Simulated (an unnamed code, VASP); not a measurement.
## One calculation of HgH3, two programs

File INCAR:

```
PREC = Accurate ; ENCUT = 600
EDIFF = 1E-6 ; ISMEAR = 0
SIGMA = 0.1 ; LREAL = F
LASPH = T ; NELM = 80
ALGO = Normal ; ISIF = 3
LWAVE = F ; LCHARG = F
GGA = PE ; IBRION = 2
NSW = 90 ; EDIFFG = -0.04
```

The input KPOINTS:

```
Automatic mesh
0
Gamma
  6 6 4
```

File POSCAR:

```
HgH3
1.0
    3.7204137200      0.0000000000      0.0000000000
   -1.8602068600      3.2219728000      0.0000000000
    0.0000000000      0.0000000000      4.4735738400
Hg H
1 3
Direct
    0.0000000000      0.0000000000      0.0000000000
    0.8147562300      0.1852437700      0.5000000000
    0.8147562300      0.6295124600      0.5000000000
    0.3704875400      0.1852437700      0.5000000000
```

Input for the unnamed code:

```yaml
crystal:
  lattice:
    - [3.72041372, 0.0, 0.0]
    - [-1.86020686, 3.2219728, 0.0]
    - [0.0, 0.0, 4.47357384]
  atoms:
    - { symbol: Hg, position: [0.0, 0.0, 0.0] }
    - { symbol: H, position: [0.81475623, 0.18524377, 0.5] }
    - { symbol: H, position: [0.81475623, 0.62951246, 0.5] }
    - { symbol: H, position: [0.37048754, 0.18524377, 0.5] }
basis:
  ecutwfc: 420
kpoints:
  mp_grid: { grid: [6, 6, 4] }
hamiltonian:
  xc: pbe
scf:
  occupations: { method: gaussian, width: 0.1 }
  lower_state_search: "off"
output:
  forces: true
  stress: true
  eigenvalues: true
relax:
  adjacent_minimum: "off"
  f_tol: 0.04
  max_steps: 70
  cell: { stress_tol: 0.4 }
```

Alike in both runs: task relaxation of cell and atoms; functional PBE; k mesh 6 × 6 × 4; occupations gaussian, width 0.1 eV; no spin polarisation.

|  | VASP | unnamed code |
| --- | --- | --- |
| version | VASP 6.6.1 | unnamed code |
| potentials or method | VASP PAW PBE potentials, release 64 (Hg, H), cutoff 600 eV | scalar-relativistic, plane waves, PAW |
| valence electrons in the cell | 15 | 23 |

The unnamed code gave:

| Quantity | Value |
| --- | --- |
| gap on the k mesh at the Fermi level, each at its own relaxed structure (eV) | none |
| relaxed volume (Å³/atom) | 9.88 |
| relaxed length of the cell vector where the two differ most in proportion (Å) | 4.805 |

Problem. What did VASP give for the same quantities?

Solution. gap on the k mesh at the Fermi level, each at its own relaxed structure (eV): none; relaxed volume (Å³/atom): 10.01; relaxed length of the cell vector where the two differ most in proportion (Å): 4.662.

A gap of «none» marks a metal or a gap that the smearing closes. VASP's potentials hold 15 valence electrons a cell and the unnamed code's 23, so a difference there can come from the potentials and not from the codes.

Neither program's run includes spin-orbit coupling. Noted on VASP's run: the volume moved by over 15 %.

How long it took:

- unnamed code: 12 s of wall time on 1 thread of an Intel Xeon Platinum 8488C (Sapphire Rapids), started by `dft run input.yaml --threads 1 --pin off --max-ram 2560MiB --backend cpu --events-out ev --progress --plain --runs-dir out`.

Each time is that of a single run on a shared host, so it is rough. The unnamed code's time covers its whole relaxation, of 11 steps. The unnamed code was a development build. These times show the scale of the cost.
